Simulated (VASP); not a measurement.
# MoS2 (v_r1.a) in VASP: single point with PBEsol+D4

Aim: the single point of MoS2 (v_r1.a) with PBEsol+D4.

Everything below comes from runs of VASP 6.6.1. Logs are shortened: lines on timing, memory, paths and dates and some standing lists are left out, and cuts for length are marked.

## 1. The cell of the first run

The cell holds a slab with vacuum, 3 atoms: a = 3.157 Å, b = 3.157 Å, c = 24.520 Å, α = 90.00°, β = 90.00°, γ = 120.00°.

## 2. Single point, PBEsol+D4

Contents of INCAR:

```
PREC = Accurate
ENCUT = 400
EDIFF = 1E-6
ISMEAR = 0
SIGMA = 0.04
LREAL = False
LASPH = True
NELM = 120
ALGO = Normal
ISIF = 2
LWAVE = False
LCHARG = False
LDIPOL = True
IDIPOL = 3
DIPOL = 0.5 0.5 0.377
GGA = PS
IVDW = 13
NBANDS = 20
GGA_COMPAT = False
NELMDL = -8
```

Contents of KPOINTS:

```
Automatic mesh
0
Gamma
  12 12 1
```

Contents of POSCAR:

```
MoS2
1.0
    3.1573229138      0.0000000000      0.0000000000
   -1.5786614569      2.7343218514      0.0000000000
    0.0000000000      0.0000000000     24.5200000000
S Mo
2 1
Direct
    0.6666666667      0.3333333333      0.3141242811
    0.6666666667      0.3333333333      0.4404944437
    0.3333333333      0.6666666667      0.3773023741
```

Potentials or basis: VASP PAW PBE potentials, release 64 (S, Mo_sv).

The run is started by

```
$ cat potpaw_PBE.64/S/POTCAR potpaw_PBE.64/Mo_sv/POTCAR > POTCAR
$ mpirun -np 1 vasp_std > vasp.out
```

OUTCAR:

```text
PREC = Accurate
   ENCUT = 400
   EDIFF = 1E-6
   ISMEAR = 0
   LREAL = False
   LASPH = True
   NELM = 120
   ISIF = 2
   GGA = PS
   IVDW = 13
   NELMDL = -8

 ion  position               nearest neighbor table
   1  0.667  0.333  0.314-   3 2.39   3 2.39   3 2.39
   2  0.667  0.333  0.440-   3 2.39   3 2.39   3 2.39
   3  0.333  0.667  0.377-   1 2.39   1 2.39   1 2.39   2 2.39   2 2.39   2 2.39

  LATTYP: Found a hexagonal cell.
 ALAT       =     3.1573229138
 C/A-ratio  =     7.7660729262

  Lattice vectors:

 A1 = (   3.1573229138,   0.0000000000,   0.0000000000)
 A2 = (  -1.5786614569,   2.7343218514,   0.0000000000)
 A3 = (   0.0000000000,   0.0000000000,  24.5200000000)

Analysis of symmetry for initial positions (statically):
=====================================================================
 Subroutine PRICEL returns:
 Original cell was already a primitive cell.

 Routine SETGRP: Setting up the symmetry group for a
 hexagonal supercell.

 Subroutine GETGRP returns: Found  6 space group operations
 (whereof  6 operations were pure point group operations)
 out of a pool of 24 trial point group operations.

The static configuration has the point symmetry C_3v.

Analysis of symmetry for dynamics (positions and initial velocities):
=====================================================================
 Subroutine PRICEL returns:
 Original cell was already a primitive cell.

 Routine SETGRP: Setting up the symmetry group for a
 hexagonal supercell.

 Subroutine GETGRP returns: Found  6 space group operations
 (whereof  6 operations were pure point group operations)
 out of a pool of 24 trial point group operations.

The dynamic configuration has the point symmetry C_3v.

 Subroutine INISYM returns: Found  6 space group operations
 (whereof  6 operations are pure point group operations),
 and found     1 'primitive' translations

----------------------------------------------------------------------------------------

                                     Primitive cell

  volume of cell :     211.6845

  direct lattice vectors                    reciprocal lattice vectors
     3.157322914  0.000000000  0.000000000     0.316724018  0.182860697  0.000000000
    -1.578661457  2.734321851  0.000000000     0.000000000  0.365721394  0.000000000
     0.000000000  0.000000000 24.520000000     0.000000000  0.000000000  0.040783034

  length of vectors
     3.157322914  3.157322914 24.520000000     0.365721394  0.365721394  0.040783034

  position of ions in fractional coordinates (direct lattice)
     0.666666667  0.333333333  0.314124281
[... 82 lines left out ...]
   POTIM  = 0.5000    time-step for ionic-motion
   TEBEG  =    0.0;   TEEND  =   0.0 temperature during run
   PSTRESS=    0.0 pullay stress
   NELECT =      26.0000    total number of electrons
   NUPDOWN=      -1.0000    fix difference up-down
   EMIN   =  10.00;   EMAX   =-10.00  energy-range for DOS
   EFERMI =   0.00;   METHOD = LEGACY
   ISMEAR =     0;   SIGMA  =   0.04  broadening in eV -4-tet -1-fermi 0-gaus
   EFERMI_NEDOS =   21; number of points for ismear=-14 and -15
   IALGO  =     38    algorithm
   IMIX   =      4    mixing-type and parameters
     AMIX     =   0.40;   BMIX     =  1.00
     AMIX_MAG =   1.60;   BMIX_MAG =  1.00
  volume/ion in A,a.u.               =      70.56       476.17
  Fermi-wavevector in a.u.,A,eV,Ry     =   0.813772  1.537807  9.010123  0.662225
  Thomas-Fermi vector in A             =   1.923558
   LORBIT       =      0    0 simple, 1 ext, 2 COOP (PROOUT), +10 PAW based schemes
   GGA     = PS    functional components
   LHFCALC =     F    Hartree Fock is set to
   AEXX    =    0.0000 exact exchange contribution
   IVDW    =    13    specifies the selected vdW correction
   LEPSILON=     F    determine dielectric tensor
   LRPA    =     F    only Hartree local field effects (RPA)
 non-spin polarized calculation
 Gauss-broadening in eV      SIGMA  =   0.04
  energy-cutoff  :      400.00
  volume of cell :      211.68
 maximum number of plane-waves:      3870
 NGX is ok and might be reduce to    24
   NGX = 11   NGY = 11   NGZ = 79

 dipolmoment           0.000000      0.000000      0.000010 electrons x Angstroem

 number of electron      25.9999999 magnetization

 dipolmoment           0.000000      0.000000     -0.000012 electrons x Angstroem

 Free energy of the ion-electron system (eV)
  ---------------------------------------------------
  ext. energy  EPLUGINS =         0.00000000
  ---------------------------------------------------
  free energy    TOTEN  =       -23.42034851 eV

  energy without entropy =      -23.42034851  energy(sigma->0) =      -23.42034851

 E-fermi :  -2.4309     XC(G=0):  -3.1544

 val. band max:       -2.7502044583   @ k =   0.0000   0.0000   0.0000
 cond. band min:      -1.0182862041   @ k =   0.3333   0.3333   0.0000
 fundamental gap:      1.7319182542
 Fermi energy:        -2.4308956614

 k-point     1 :       0.0000    0.0000    0.0000
  band No.  band energies     occupation
      1     -63.4544      2.00000
      2     -37.6589      2.00000
      3     -37.4172      2.00000
      4     -37.4172      2.00000
      5     -16.9331      2.00000
      6     -15.5513      2.00000
[... 426 lines left out ...]
     19       4.9120      0.00000
     20       6.9201      0.00000

------------------------ aborting loop because EDIFF is reached ----------------------------------------

 vacuum level on the upper side and lower side of the slab       (xc-potential included)        -0.012        -0.012

  DFT-D4 for vdW energy calculation

  Edisp (eV):   -0.50515

  FORCE on cell =-STRESS in cart. coord.  units (eV):
  Direction    XX          YY          ZZ          XY          YZ          ZX
  --------------------------------------------------------------------------------------
  -------------------------------------------------------------------------------------
  Total      -1.01593    -1.01593    -0.04893     0.00000     0.00000     0.00000
  in kB      -7.68926    -7.68926    -0.37032     0.00000     0.00000     0.00000
  external pressure =       -5.25 kB  Pullay stress =        0.00 kB

 VOLUME and BASIS-vectors are now :
 -----------------------------------------------------------------------------
  energy-cutoff  :      400.00
  volume of cell :      211.68
      direct lattice vectors                 reciprocal lattice vectors
     3.157322914  0.000000000  0.000000000     0.316724018  0.182860697  0.000000000
    -1.578661457  2.734321851  0.000000000     0.000000000  0.365721394  0.000000000
     0.000000000  0.000000000 24.520000000     0.000000000  0.000000000  0.040783034

 POSITION                                       TOTAL-FORCE (eV/Angst)
 -----------------------------------------------------------------------------------
      1.57866      0.91144      7.70233        -0.000000     -0.000000     -0.020774
      1.57866      0.91144     10.80092         0.000000      0.000000      0.015349
     -0.00000      1.82288      9.25145        -0.000000     -0.000000      0.005425
 -----------------------------------------------------------------------------------
    total drift:                                0.000000     -0.000000      0.000235

  FREE ENERGIE OF THE ION-ELECTRON SYSTEM (eV)
  ---------------------------------------------------
  free  energy   TOTEN  =       -23.9255020941 eV

  energy  without entropy=      -23.9255020941  energy(sigma->0) =      -23.92550209

 vacuum level on the upper side and lower side of the slab         3.197         3.197
```

It took 2.5 min on 1 thread of Intel Xeon 8259CL, shared host; peak memory 0.28 GiB.

What came out:

- Free energy: -23.9255 eV
- Largest force: 0.021 eV/Å
- Band gap on the k mesh: 1.73 eV, indirect (least direct gap 1.74 eV)
- Dispersion energy per atom: -0.168 eV

Forces on the atoms (eV/Å):
```
S    0.000  0.000 -0.021
S    0.000  0.000  0.015
Mo   0.000  0.000  0.005
```

Levels at points of the mesh, in eV from the valence-band top:
| k point | band 10 | band 11 | band 12 | band 13 | band 14 | band 15 | band 16 | band 17 |
| --- | --- | --- | --- | --- | --- | --- | --- | --- |
| (0.00, 0.00, 0.00) | -1.78 | -1.51 | -1.51 | 0.00 | 2.86 | 2.86 | 3.16 | 3.16 |
| (0.50, 0.00, 0.00) | -3.22 | -1.87 | -0.93 | -0.64 | 2.35 | 2.87 | 3.96 | 4.48 |

Caveat: the PAW data sets were made with another functional, which shifts forces and pressure a little.
